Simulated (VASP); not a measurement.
# NaH (R-3m) in VASP: a series of runs

The runs below take NaH through single point, with LDA.

All numbers are computed with VASP 6.6.1; they aren't measurements. Logs are shortened: lines on timing, memory, paths and dates and some standing lists are left out, and cuts for length are marked.

### Step 1. The cell of the first run

The structure is trigonal, space group R-3m (No. 166). The conventional cell has a = 5.265 Å, b = 5.265 Å, c = 3.224 Å, α = 90.00°, β = 90.00°, γ = 120.00°. Na (site symmetry -3m) has 2 H at 1.61 Å within 2.1 Å. H (site symmetry -3m) has 2 Na at 1.61 Å within 2.1 Å.

### Step 2. Single point, LDA

INCAR reads:

```
PREC     = Accurate       # precision mode
ENCUT    = 520            # plane-wave cutoff, eV
EDIFF    = 1E-7           # SCF threshold, eV
ISMEAR   = 0              # smearing method
SIGMA    = 0.05           # smearing width, eV
LREAL    = False          # projectors in reciprocal space
LASPH    = True           # aspherical terms in the spheres
NELM     = 60             # most SCF steps
ALGO     = Normal         # electronic algorithm
ISIF     = 2              # what is computed and relaxed
LWAVE    = False          # write WAVECAR
LCHARG   = False          # write CHGCAR
GGA      = CA             # functional
NBANDS   = 11             # bands
```

KPOINTS reads:

```
regular mesh
0
Gamma
  12 12 12
```

POSCAR reads:

```
NaH
1.0
    3.1026857772     -0.6205371554     -0.6205371554
   -0.6205371554      3.1026857772     -0.6205371554
   -0.6205371554     -0.6205371554      3.1026857772
Na H
1 1
Direct
    0.0000000000      0.0000000000      0.0000000000
    0.5000000000      0.5000000000      0.5000000000
```

Potentials or basis: VASP PAW LDA potentials, release 64 (Na_pv, H).

Run with:

```sh
$ cat potpaw_LDA.64/Na_pv/POTCAR potpaw_LDA.64/H/POTCAR > POTCAR
$ mpirun -np 1 vasp_std > vasp.out
```

OUTCAR:

```text
PREC = Accurate
   ENCUT = 520
   EDIFF = 1E-7
   ISMEAR = 0
   LREAL = False
   LASPH = True
   NELM = 60
   ISIF = 2
   GGA = CA

 ion  position               nearest neighbor table
   1  0.000  0.000  0.000-   2 1.61   2 1.61
   2  0.500  0.500  0.500-   1 1.61   1 1.61

  LATTYP: Found a body centered cubic cell.
 ALAT       =     3.7232229326

  Lattice vectors:

 A1 = (   3.1026857772,  -0.6205371554,  -0.6205371554)
 A2 = (  -0.6205371554,   3.1026857772,  -0.6205371554)
 A3 = (  -0.6205371554,  -0.6205371554,   3.1026857772)

Analysis of symmetry for initial positions (statically):
=====================================================================
 Subroutine PRICEL returns:
 Original cell was already a primitive cell.

 Routine SETGRP: Setting up the symmetry group for a
 body centered cubic supercell.

 Subroutine GETGRP returns: Found 12 space group operations
 (whereof 12 operations were pure point group operations)
 out of a pool of 48 trial point group operations.

The static configuration has the point symmetry D_3d.

Analysis of symmetry for dynamics (positions and initial velocities):
=====================================================================
 Subroutine PRICEL returns:
 Original cell was already a primitive cell.

 Routine SETGRP: Setting up the symmetry group for a
 body centered cubic supercell.

 Subroutine GETGRP returns: Found 12 space group operations
 (whereof 12 operations were pure point group operations)
 out of a pool of 48 trial point group operations.

The dynamic configuration has the point symmetry D_3d.

 Subroutine INISYM returns: Found 12 space group operations
 (whereof 12 operations are pure point group operations),
 and found     1 'primitive' translations

----------------------------------------------------------------------------------------

                                     Primitive cell

  volume of cell :      25.8064

  direct lattice vectors                    reciprocal lattice vectors
     3.102685777 -0.620537155 -0.620537155     0.358112677  0.089528169  0.089528169
    -0.620537155  3.102685777 -0.620537155     0.089528169  0.358112677  0.089528169
    -0.620537155 -0.620537155  3.102685777     0.089528169  0.089528169  0.358112677

  length of vectors
     3.224405644  3.224405644  3.224405644     0.379835854  0.379835854  0.379835854

  position of ions in fractional coordinates (direct lattice)
     0.000000000  0.000000000  0.000000000
     0.500000000  0.500000000  0.500000000

  ion indices of the primitive-cell ions
   primitive index   ion index
                 1           1
                 2           2

----------------------------------------------------------------------------------------

 KPOINTS: regular mesh

Automatic generation of k-mesh.
 Grid dimensions read from file:
 generate k-points for:   12   12   12

 Generating k-lattice:

  Cartesian coordinates                     Fractional coordinates (reciprocal lattice)
     0.029842723  0.007460681  0.007460681     0.083333333  0.000000000  0.000000000
     0.007460681  0.029842723  0.007460681     0.000000000  0.083333333  0.000000000
     0.007460681  0.007460681  0.029842723     0.000000000  0.000000000  0.083333333

  Length of vectors
     0.031652988  0.031652988  0.031652988

  Shift w.r.t. Gamma in fractional coordinates (k-lattice)
     0.000000000  0.000000000  0.000000000

 Subroutine IBZKPT returns following result:
 ===========================================

 Found    189 irreducible k-points:

 Following reciprocal coordinates:
            Coordinates               Weight
  0.000000  0.000000  0.000000      1.000000
  0.083333  0.000000  0.000000      6.000000
  0.083333  0.000000 -0.083333      6.000000
  0.166667  0.000000  0.000000      6.000000
  0.166667  0.000000 -0.166667      6.000000
  0.250000  0.000000  0.000000      6.000000
[... 16 lines left out ...]
  0.333333 -0.083333  0.000000     12.000000
  0.333333 -0.250000 -0.083333     12.000000
 [... further k-points ...]
   k-points           NKPTS =    189   k-points in BZ     NKDIM =    189   number of bands    NBANDS=     11
   number of dos      NEDOS =    301   number of ions     NIONS =      2
   total plane-waves  NPLWV =  13824
   dimension x,y,z NGX =    24 NGY =   24 NGZ =   24
   dimension x,y,z NGXF=    48 NGYF=   48 NGZF=   48
   ions per type =               1   1
   NGX,Y,Z   is equivalent  to a cutoff of  12.37, 12.37, 12.37 a.u.
   NGXF,Y,Z  is equivalent  to a cutoff of  24.75, 24.75, 24.75 a.u.
 SYSTEM =  unknown system
   PREC   = accura    normal or accurate (medium, high low for compatibility)
   ISTART =      0    job   : 0-new  1-cont  2-samecut
   ICHARG =      2    charge: 1-file 2-atom 10-const
   ISPIN  =      1    spin polarized calculation?
   LNONCOLLINEAR =      F non collinear calculations
   LSORBIT =      F    spin-orbit coupling
   LASPH  =      T    aspherical Exc in radial PAW
   ENCUT  =  520.0 eV  38.22 Ry    6.18 a.u.   6.00  6.00  6.00*2*pi/ulx,y,z
   NELM   =     60;   NELMIN=  2; NELMDL= -5     # of ELM steps
   EDIFF  = 0.1E-06   stopping-criterion for ELM
   LREAL  =      F    real-space projection
   EDIFFG = 0.1E-05   stopping-criterion for IOM
   NSW    =      0    number of steps for IOM
   IBRION =     -1    ionic relax: 0-MD 1-quasi-New 2-CG
   NFREE  =      0    steps in history (QN), initial steepest desc. (CG)
   ISIF   =      2    stress and relaxation
   ISYM   =      2    0-nonsym 1-usesym 2-fastsym
   POTIM  = 0.5000    time-step for ionic-motion
   TEBEG  =    0.0;   TEEND  =   0.0 temperature during run
   PSTRESS=    0.0 pullay stress
   NELECT =       8.0000    total number of electrons
   NUPDOWN=      -1.0000    fix difference up-down
   EMIN   =  10.00;   EMAX   =-10.00  energy-range for DOS
   EFERMI =   0.00;   METHOD = LEGACY
   ISMEAR =     0;   SIGMA  =   0.05  broadening in eV -4-tet -1-fermi 0-gaus
   EFERMI_NEDOS =   21; number of points for ismear=-14 and -15
   IALGO  =     38    algorithm
   IMIX   =      4    mixing-type and parameters
     AMIX     =   0.40;   BMIX     =  1.00
     AMIX_MAG =   1.60;   BMIX_MAG =  1.00
  volume/ion in A,a.u.               =      12.90        87.08
  Fermi-wavevector in a.u.,A,eV,Ry     =   1.107973  2.093765 16.702564  1.227604
  Thomas-Fermi vector in A             =   2.244494
   LORBIT       =      0    0 simple, 1 ext, 2 COOP (PROOUT), +10 PAW based schemes
   GGA     = CA    functional components
   LHFCALC =     F    Hartree Fock is set to
   AEXX    =    0.0000 exact exchange contribution
   IVDW    =     0    specifies the selected vdW correction
   LEPSILON=     F    determine dielectric tensor
   LRPA    =     F    only Hartree local field effects (RPA)
 non-spin polarized calculation
 Gauss-broadening in eV      SIGMA  =   0.05
  energy-cutoff  :      520.00
  volume of cell :       25.81
 maximum number of plane-waves:       712
   NGX = 11   NGY = 11   NGZ = 11

 number of electron       8.0000001 magnetization

 Free energy of the ion-electron system (eV)
  ---------------------------------------------------
  ext. energy  EPLUGINS =         0.00000000
  ---------------------------------------------------
  free energy    TOTEN  =        -4.04357882 eV

  energy without entropy =       -4.04357882  energy(sigma->0) =       -4.04357882

 E-fermi :   0.6599     XC(G=0):  -8.3591

 val. band max:        0.3215359241   @ k =   0.5000   0.5000   0.5000
 cond. band min:       2.4063004838   @ k =   0.5000   0.0000   0.5000
 fundamental gap:      2.0847645597
 Fermi energy:         0.6599139948

 k-point     1 :       0.0000    0.0000    0.0000
  band No.  band energies     occupation
      1     -22.7554      2.00000
      2     -22.7554      2.00000
      3     -22.7090      2.00000
      4      -4.7956      2.00000
      5       7.3555      0.00000
      6      15.8701      0.00000
      7      15.8701      0.00000
      8      16.4633      0.00000
      9      16.4633      0.00000
     10      16.9837      0.00000
     11      16.9837      0.00000

 k-point     2 :       0.0833    0.0000    0.0000
  band No.  band energies     occupation
      1     -22.7603      2.00000
      2     -22.7554      2.00000
      3     -22.7226      2.00000
      4      -4.6464      2.00000
      5       7.2332      0.00000
      6      14.1515      0.00000
      7      14.6677      0.00000
      8      16.0111      0.00000
      9      16.1388      0.00000
     10      17.6312      0.00000
     11      17.8655      0.00000

 k-point     3 :       0.0833    0.0000   -0.0833
  band No.  band energies     occupation
      1     -22.7643      2.00000
      2     -22.7572      2.00000
      3     -22.7099      2.00000
      4      -4.6604      2.00000
      5       7.0809      0.00000
      6      14.3041      0.00000
      7      15.2841      0.00000
      8      15.5461      0.00000
      9      15.9554      0.00000
     10      17.6524      0.00000
     11      17.9130      0.00000

 k-point     4 :       0.1667    0.0000    0.0000
  band No.  band energies     occupation
      1     -22.7801      2.00000
      2     -22.7553      2.00000
      3     -22.7531      2.00000
      4      -4.2108      2.00000
      5       6.8139      0.00000
      6      12.1116      0.00000
      7      13.3950      0.00000
      8      15.1386      0.00000
      9      15.5901      0.00000
     10      17.8053      0.00000
     11      18.3947      0.00000
[... 239 lines left out ...]
 k-point    22 :       0.3333    0.0000   -0.2500
  band No.  band energies     occupation
      1     -22.8382      2.00000
      2     -22.7746      2.00000
      3     -22.7270      2.00000
      4      -3.1522      2.00000
      5       4.6567      0.00000
      6       9.5596      0.00000
      7      12.5386      0.00000
      8      13.4063      0.00000
      9      16.4449      0.00000
     10      18.6359      0.00000
     11      20.5863      0.00000

 k-point    23 :       0.3333   -0.0833    0.0000
  band No.  band energies     occupation
      1     -22.8438      2.00000
      2     -22.7807      2.00000
      3     -22.7584      2.00000
      4      -3.0531      2.00000
      5       5.1065      0.00000
      6      10.2270      0.00000
      7      11.4274      0.00000
      8      13.9304      0.00000
      9      15.5671      0.00000
     10      17.7838      0.00000
     11      20.2411      0.00000

 k-point    24 :       0.3333   -0.2500   -0.0833
  band No.  band energies     occupation
      1     -22.8386      2.00000
      2     -22.7778      2.00000
      3     -22.7166      2.00000
      4      -3.1677      2.00000
      5       4.6452      0.00000
      6       9.0741      0.00000
      7      13.4338      0.00000
      8      13.7077      0.00000
      9      15.7553      0.00000
     10      18.3453      0.00000
     11      20.5759      0.00000

 [... further k-points ...]
[... 5 lines left out ...]
  --------------------------------------------------------------------------------------
  -------------------------------------------------------------------------------------
  Total        2.8695764      2.8695764      2.8695764      2.9641346      2.9641346      2.9641346
  in kB      178.1563259    178.1563259    178.1563259    184.0269254    184.0269254    184.0269254
  external PRESSURE =     178.1563259 kB  Pullay stress =       0.0000000 kB

 VOLUME and BASIS-vectors are now :
 -----------------------------------------------------------------------------
  energy-cutoff  :      520.00
  volume of cell :       25.81
      direct lattice vectors                 reciprocal lattice vectors
     3.102685777 -0.620537155 -0.620537155     0.358112677  0.089528169  0.089528169
    -0.620537155  3.102685777 -0.620537155     0.089528169  0.358112677  0.089528169
    -0.620537155 -0.620537155  3.102685777     0.089528169  0.089528169  0.358112677

 POSITION                                       TOTAL-FORCE (eV/Angst)
 -----------------------------------------------------------------------------------
      0.00000      0.00000      0.00000        -0.000000      0.000000     -0.000000
      0.93081      0.93081      0.93081         0.000000     -0.000000      0.000000
 -----------------------------------------------------------------------------------
    total drift:                                0.000000      0.000000     -0.000000

  FREE ENERGIE OF THE ION-ELECTRON SYSTEM (eV)
  ---------------------------------------------------
  free  energy   TOTEN  =        -4.0435788223 eV

  energy  without entropy=       -4.0435788223  energy(sigma->0) =       -4.04357882
```

It took 26 s on 1 thread of Intel Xeon Platinum 8259CL at 2.50GHz (Skylake/Cascade Lake), shared host; peak memory 0.16 GiB.

What came out:

* Free energy: -4.0436 eV
* Pressure: 17.8 GPa
* Band gap on the k mesh: 2.08 eV (least direct gap 4.06 eV)

Stress tensor (GPa, compression positive):
```
17.82 18.40 18.40
18.40 17.82 18.40
18.40 18.40 17.82
```

Caveat: the cell stands under pressure.

### Step 3. Single point, LDA

INCAR reads:

```
SYSTEM = NaH
PREC     = Accurate       ! precision mode
ENCUT    = 520            ! plane-wave cutoff, eV
EDIFF    = 1E-6           ! SCF threshold, eV
ISMEAR   = 0              ! smearing method
SIGMA    = 0.05           ! smearing width, eV
LREAL    = .False.        ! projectors in reciprocal space
LASPH    = .True.         ! aspherical terms in the spheres
NELM     = 80             ! most SCF steps
ALGO     = Normal         ! electronic algorithm
ISIF     = 2              ! what is computed and relaxed
LWAVE    = .False.        ! write WAVECAR
LCHARG   = .False.        ! write CHGCAR
GGA      = CA             ! functional
NBANDS   = 11             ! bands
```

KPOINTS reads:

```
Automatic mesh
0
Gamma
  12 12 12
  0 0 0
```

POSCAR reads:

```
NaH
1.0
    2.9922942333     -0.3202086080     -0.3202086080
   -0.3202086080      2.9922942333     -0.3202086080
   -0.3202086080     -0.3202086080      2.9922942333
Na H
1 1
Direct
    0.0000000000      0.0000000000      0.0000000000
    0.5000000000      0.5000000000      0.5000000000
```

Potentials or basis: VASP PAW LDA potentials, release 64 (Na_pv, H).

Run with:

```sh
$ cat potpaw_LDA.64/Na_pv/POTCAR potpaw_LDA.64/H/POTCAR > POTCAR
$ mpirun -np 1 vasp_std > vasp.out
```

It took 24 s on 1 thread of Intel Xeon Platinum 8259CL at 2.50GHz (Skylake/Cascade Lake), shared host; peak memory 0.15 GiB.

The run converged. Its results:

```yaml
Free_energy: -5.0465 eV
Pressure: 1.5 GPa
Band_gap_on_the_k_mesh: 1.46 eV (least direct gap 4.30 eV)
```

Stress tensor (GPa, compression positive):
```
1.48 2.38 2.38
2.38 1.48 2.38
2.38 2.38 1.48
```

Levels at points of the mesh, in eV from the valence-band top:
```
           k point  band 2  band 3  band 4  band 5  band 6  band 7
(0.00, 0.00, 0.00)  -23.89  -23.84   -5.58    8.49   12.06   12.06
(0.50, 0.00, 0.00)  -23.89  -23.85   -2.83    1.46   10.03   11.79
(0.50, 0.50, 0.00)  -23.96  -23.84   -1.58    2.86    7.12    7.59
(0.50, 0.50, 0.50)  -24.03  -23.90    0.00    5.95    5.95    7.73
```

### Step 4. Single point, LDA

INCAR reads:

```
SYSTEM = NaH
PREC = Accurate
ENCUT = 520
EDIFF = 1E-6
ISMEAR = 0
SIGMA = 0.05
LREAL = .False.
LASPH = .True.
NELM = 60
ALGO = Normal
ISIF = 2
LWAVE = .False.
LCHARG = .False.
GGA = CA
NBANDS = 11
```

KPOINTS is that of step 3.

POSCAR reads:

```
NaH
1.0
    2.9954986561      0.3601625950      0.3601625950
    0.3601625950      2.9954986561      0.3601625950
    0.3601625950      0.3601625950      2.9954986561
Na H
1 1
Direct
    0.0000000000      0.0000000000      0.0000000000
    0.5000000000      0.5000000000      0.5000000000
```

Potentials or basis: VASP PAW LDA potentials, release 64 (Na_pv, H).

Run with:

```sh
$ cat potpaw_LDA.64/Na_pv/POTCAR potpaw_LDA.64/H/POTCAR > POTCAR
$ mpirun -np 1 vasp_std > vasp.out
```

OUTCAR:

```text
SYSTEM = NaH
   PREC = Accurate
   ENCUT = 520
   EDIFF = 1E-6
   ISMEAR = 0
   LREAL = .False.
   LASPH = .True.
   NELM = 60
   ISIF = 2
   GGA = CA

 ion  position               nearest neighbor table
   1  0.000  0.000  0.000-
   2  0.500  0.500  0.500-

  LATTYP: Found a trigonal (rhomboedric) cell.
 ALAT       =     3.0384940988
 COS(alpha) =     0.2477620922

  Lattice vectors:

 A1 = (   2.9954986561,   0.3601625950,   0.3601625950)
 A2 = (   0.3601625950,   2.9954986561,   0.3601625950)
 A3 = (   0.3601625950,   0.3601625950,   2.9954986561)
[... 511 lines left out ...]
      6       8.1729      0.00000
      7      13.6014      0.00000
      8      14.4382      0.00000
      9      16.9738      0.00000
     10      18.4834      0.00000
     11      19.5711      0.00000

 [... further k-points ...]
[... 5 lines left out ...]
  --------------------------------------------------------------------------------------
  -------------------------------------------------------------------------------------
  Total       -0.1320806     -0.1320806     -0.1320806      0.3535738      0.3535738      0.3535738
  in kB       -8.2001651     -8.2001651     -8.2001651     21.9514666     21.9514666     21.9514666
  external PRESSURE =      -8.2001651 kB  Pullay stress =       0.0000000 kB

 VOLUME and BASIS-vectors are now :
 -----------------------------------------------------------------------------
  energy-cutoff  :      520.00
  volume of cell :       25.81
      direct lattice vectors                 reciprocal lattice vectors
     2.995498656  0.360162595  0.360162595     0.342678605 -0.036779641 -0.036779641
     0.360162595  2.995498656  0.360162595    -0.036779641  0.342678605 -0.036779641
     0.360162595  0.360162595  2.995498656    -0.036779641 -0.036779641  0.342678605

 POSITION                                       TOTAL-FORCE (eV/Angst)
 -----------------------------------------------------------------------------------
      0.00000      0.00000      0.00000         0.000000      0.000000      0.000000
      1.85791      1.85791      1.85791        -0.000000     -0.000000      0.000000
 -----------------------------------------------------------------------------------
    total drift:                               -0.000000      0.000000      0.000000

  FREE ENERGIE OF THE ION-ELECTRON SYSTEM (eV)
  ---------------------------------------------------
  free  energy   TOTEN  =        -5.2207243673 eV

  energy  without entropy=       -5.2207243673  energy(sigma->0) =       -5.22072437
```

Run time: 28 s. Hardware: 1 thread of Intel Xeon Platinum 8259CL at 2.50GHz (Skylake/Cascade Lake), shared host; peak memory 0.16 GiB.

Results:

- Free energy: -5.2207 eV
- Pressure: -0.8 GPa
- Band gap on the k mesh: 1.95 eV (least direct gap 4.28 eV)

Levels at points of the mesh, in eV from the valence-band top:
```tsv
k point	band 1	band 2	band 3	band 4	band 5	band 6	band 7	band 8
(0.00, 0.00, 0.00)	-23.34	-23.31	-23.31	-5.05	9.63	12.47	12.47	13.89
(0.50, 0.00, 0.00)	-23.48	-23.32	-23.30	-2.33	1.95	10.94	12.51	15.58
(0.50, 0.50, 0.00)	-23.50	-23.40	-23.31	-0.95	3.77	7.10	8.06	13.06
(0.50, 0.50, 0.50)	-23.52	-23.38	-23.38	0.00	4.83	8.30	9.65	9.65
```

 A k mesh can miss the band edges.

### Step 5. Summary

| cell | gap on the mesh (eV) | pressure (GPa) |
| --- | --- | --- |
| a = 3.224 Å, angles 109.5°, 2 atoms | 2.08 | 17.8 |
| a = 3.026 Å, angles 101.4°, 2 atoms | 1.46 | 1.5 |
| a = 3.038 Å, angles 75.7°, 2 atoms | 1.95 | -0.8 |

Alike in all rows: task single point; level LDA; potentials or basis VASP PAW LDA potentials, release 64 (Na_pv, H); no spin polarisation; k mesh 12 × 12 × 12; cutoff (eV) 520; smearing gaussian 0.05 eV.

Caveats: the cell stands under pressure (at least some runs).

Absolute energies hang on the potentials; compare differences alone.
